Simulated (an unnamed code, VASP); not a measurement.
**In3As in VASP and in the unnamed code**

The input INCAR:

```
SYSTEM = In3As
ALGO = Fast
EDIFF = 1E-6
ENCUT = 520
GGA = PS
ISIF = 2
ISMEAR = 0
IVDW = 12
LASPH = .True.
LCHARG = .False.
LREAL = .False.
LWAVE = .False.
NBANDS = 30
NELM = 60
PREC = Accurate
SIGMA = 0.15
```

The input KPOINTS:

```
k-points
0
Gamma
  10 10 10
  0 0 0
```

Contents of POSCAR:

```
In3As
1.0
    4.5024438172      0.0000000000      0.0000000000
    0.0000000000      4.6600293508      0.0000000000
    0.0000000000      0.0000000000      4.5024438172
In As
3 1
Direct
    0.0000000000      0.5000000000      0.5000000000
    0.5000000000      0.0000000000      0.5000000000
    0.5000000000      0.5000000000      0.0000000000
    0.0000000000      0.0000000000      0.0000000000
```

Input for the unnamed code:

```yaml
crystal:
  lattice:
    - [4.5024438172, 0.0, 0.0]
    - [0.0, 4.6600293508, 0.0]
    - [0.0, 0.0, 4.5024438172]
  atoms:
    - { symbol: In, position: [0.0, 0.5, 0.5] }
    - { symbol: In, position: [0.5, 0.0, 0.5] }
    - { symbol: In, position: [0.5, 0.5, 0.0] }
    - { symbol: As, position: [0.0, 0.0, 0.0] }
basis:
  ecutwfc: 420
kpoints:
  mp_grid: { grid: [10, 10, 10] }
hamiltonian:
  xc: pbesol
  dispersion: d3bj
scf:
  occupations: { method: gaussian, width: 0.15 }
output:
  forces: true
  stress: true
  eigenvalues: true
```

Change from the starting cell: strain +0.0350 x Voigt [0, 1, 0, 0, 0, 0], atoms carried along.

Alike in both runs: task single point; functional PBEsol; dispersion D3(BJ); k mesh 10 × 10 × 10; occupations gaussian, width 0.15 eV; no spin polarisation.

```csv
,VASP,unnamed code
version,VASP 6.6.1,unnamed code
potentials or method,"VASP PAW PBE potentials, release 64 (In_d, As)","scalar-relativistic, plane waves, PAW"
plane-wave cutoff (eV),520,420
valence electrons in the cell,44,54
```

```tsv
	VASP	unnamed code	unnamed code less VASP
gap on the k mesh at the Fermi level (eV)	none	none	-
pressure (GPa)	-1.9	-1.9	+0.03
traceless stress, the component that is largest in VASP (GPa)	0.10	0.10	-0.002
```

VASP's potentials were made for PBE, not for PBEsol. A gap of «none» marks a metal or a gap that the smearing closes. VASP's potentials hold 44 valence electrons a cell and the unnamed code's 54, so a difference there can come from the potentials and not from the codes.

Time and hardware:

|  | VASP | unnamed code |
| --- | --- | --- |
| wall time | not given | 39 s |
| run on | 1 core | 1 thread |
| processor | Intel Xeon 6975P-C (Granite Rapids) | Intel Xeon at 2.5 GHz (Skylake/Cascade Lake) |
| launch command | `mpirun -np 1 vasp_std > vasp.out` | `dft run input.yaml --threads 1 --pin off --max-ram 2560MiB --backend cpu --events-out ev --progress --plain --runs-dir out` |

Each run was timed once on a shared host, so it is rough. A time includes anything else that the run computed. The unnamed code was a development build. These times show the scale of the cost.
